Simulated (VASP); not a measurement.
P, 3 atoms in the cell. It takes space group R-3m (No. 166, trigonal). The conventional cell has a = 3.579 Å, b = 3.579 Å, c = 25.943 Å, α = 90.00°, β = 90.00°, γ = 120.00°. P (site symmetry -3m) has 12 P at 3.55 to 3.58 Å within 4.7 Å. Within 4.7 Å of P (site symmetry 3m) lie 12 P at 3.55 to 3.58 Å. 

* Program: VASP 6.6.1
* Task: relaxation of cell and atoms
* Functional: PBE
* Potentials or basis: VASP PAW PBE potentials, release 64 (P)
* Cutoff: 600 eV
* k mesh: 6 × 6 × 6
* Occupations: gaussian, width 0.1 eV
* Spin: no spin polarisation
* Dipole correction: no
* Further INCAR settings: ALGO = Normal; EDIFF = 1e-06; IBRION = 2; EDIFFG = -0.04; NSW = 90; ISIF = 3

Potentials or basis: VASP PAW PBE potentials, release 64 (P).

Command:

```bash
$ cat potpaw_PBE.64/P/POTCAR > POTCAR
$ mpirun -np 1 vasp_std > vasp.out
```

Hardware: 1 thread of Intel(R) Xeon(R) 6975P-C (Granite Rapids) (shared host).

Estimate the wall time of this run.

Run time: 19 min on 1 thread of Intel(R) Xeon(R) 6975P-C (Granite Rapids) (shared host), peak memory 0.81 GiB. Counts: scf iterations 120, k points 32, ion steps 16.
